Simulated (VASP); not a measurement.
Wanted: the native input for a VASP 6.6.1 run.

```yaml
Task: single point
Functional: PBEsol
Dispersion: D3(BJ)
Potentials_or_basis: VASP PAW PBE potentials, release 64 (Se, Ta_pv)
Cutoff: 400 eV
k_mesh: 12 × 12 × 1
Occupations: gaussian, width 0.04 eV
Spin: no spin polarisation
Dipole_correction: yes
Further_INCAR_settings: ALGO = Normal; EDIFF = 1e-06; NBANDS = 18; NELMDL = -8
```

The structure of TaSe2 lies in POSCAR:

```
TaSe2
1.0
    3.4180834515      0.0000000000      0.0000000000
   -1.7090417257      2.9601471012      0.0000000000
    0.0000000000      0.0000000000     25.1600000000
Se Ta
2 1
Direct
    0.6666666667      0.3333333333      0.5762798223
    0.6666666667      0.3333333333      0.7084647813
    0.3333333333      0.6666666667      0.6419478158
```

These files were run (other wordings do the same):

INCAR

```
SYSTEM = TaSe2
PREC     = Accurate       ! precision mode
ENCUT    = 400            ! plane-wave cutoff, eV
EDIFF    = 1E-6           ! SCF threshold, eV
ISMEAR   = 0              ! smearing method
SIGMA    = 0.04           ! smearing width, eV
LREAL    = .FALSE.        ! projectors in reciprocal space
LASPH    = .TRUE.         ! aspherical terms in the spheres
NELM     = 120            ! most SCF steps
ALGO     = Normal         ! electronic algorithm
ISIF     = 2              ! what is computed and relaxed
LWAVE    = .FALSE.        ! write WAVECAR
LCHARG   = .FALSE.        ! write CHGCAR
LDIPOL   = .TRUE.       
IDIPOL   = 3            
DIPOL    = 0.5 0.5 0.642
GGA      = PS             ! functional
IVDW     = 12             ! dispersion correction
NBANDS   = 18             ! bands
GGA_COMPAT= .FALSE.      
NELMDL   = -8
```

KPOINTS

```
Automatic mesh
0
G
  12 12 1
  0 0 0
```

Potentials or basis: VASP PAW PBE potentials, release 64 (Se, Ta_pv).

The run is started by

```bash
$ cat potpaw_PBE.64/Se/POTCAR potpaw_PBE.64/Ta_pv/POTCAR > POTCAR
$ mpirun -np 1 vasp_std > vasp.out
```

Results of the run:

* Largest force: 0.226 eV/Å
* Band gap on the k mesh: zero (an odd number of electrons rules out a gap without spin polarisation)
* Dispersion energy per atom: -0.272 eV

Caveat: the PAW data sets were made with another functional, which shifts forces and pressure a little; spin-orbit coupling is left out, which moves the levels of the heavy elements.

Run time: 3 min on 1 thread of Intel Xeon 8259CL (shared host), peak memory 0.32 GiB.
